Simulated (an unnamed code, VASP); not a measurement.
## Ta in VASP and in the unnamed code

Contents of INCAR:

```
SYSTEM = Ta
ALGO = Normal
EDIFF = 1E-6
ENCUT = 520
GGA = PS
ISIF = 2
ISMEAR = 0
LASPH = .TRUE.
LCHARG = .FALSE.
LREAL = .FALSE.
LWAVE = .FALSE.
NBANDS = 12
NELM = 80
PREC = Accurate
SIGMA = 0.15
```

The input KPOINTS:

```
k-points
0
G
  20 20 20
  0 0 0
```

File POSCAR:

```
Ta
1.0
   -1.5852288000      1.5852288000      1.7833824000
    1.5852288000     -1.5852288000      1.7833824000
    1.5852288000      1.5852288000     -1.7833824000
Ta
1
Direct
    0.0000000000      0.0000000000      0.0000000000
```

Input for the unnamed code:

```yaml
crystal:
  lattice:
    - [-1.5852288, 1.5852288, 1.7833824]
    - [1.5852288, -1.5852288, 1.7833824]
    - [1.5852288, 1.5852288, -1.7833824]
  atoms:
    - { symbol: Ta, position: [0.0, 0.0, 0.0] }
basis:
  ecutwfc: 420
kpoints:
  mp_grid: { grid: [20, 20, 20] }
hamiltonian:
  xc: pbesol
scf:
  occupations: { method: gaussian, width: 0.15 }
output:
  forces: true
  stress: true
  eigenvalues: true
```

Change from the starting cell: strain -0.040 along x and y, +0.080 along z, atoms carried along.

Alike in both runs: task single point; functional PBEsol; k mesh 20 × 20 × 20; occupations gaussian, width 0.15 eV; no spin polarisation.

|  | VASP | unnamed code |
| --- | --- | --- |
| version | VASP 6.6.1 | unnamed code |
| potentials or method | VASP PAW PBE potentials, release 64 (Ta_pv) | scalar-relativistic, plane waves, PAW |
| plane-wave cutoff (eV) | 520 | 420 |
| valence electrons in the cell | 11 | 13 |

The unnamed code gave:

```
gap on the k mesh at the Fermi level (eV)                     : none
pressure (GPa)                                                : -1.8
traceless stress, the component that is largest in VASP (GPa) : -7.83
```

Q: Which values does VASP return?

A: gap on the k mesh at the Fermi level (eV): none; pressure (GPa): -1.7; traceless stress, the component that is largest in VASP (GPa): -7.82.

VASP's potentials were made for PBE, not for PBEsol. A gap of «none» marks a metal or a gap that the smearing closes. VASP's potentials hold 11 valence electrons a cell and the unnamed code's 13, so a difference there can come from the potentials and not from the codes.

Neither program's run includes spin-orbit coupling.

Cost of the runs:

|  | VASP | unnamed code |
| --- | --- | --- |
| wall time | not given | 14 s |
| run on | 1 core | 1 thread |
| processor | AMD EPYC 7R13 | Intel Xeon at 2.5 GHz (Skylake/Cascade Lake) |
| launch command | `mpirun -np 1 vasp_std > vasp.out` | `dft run input.yaml --threads 1 --pin off --max-ram 2560MiB --backend cpu --events-out ev --progress --plain --runs-dir out` |

Each run was timed once on a shared host, so it is rough. A run may also have computed things that aren't shown. The unnamed code was a development build.
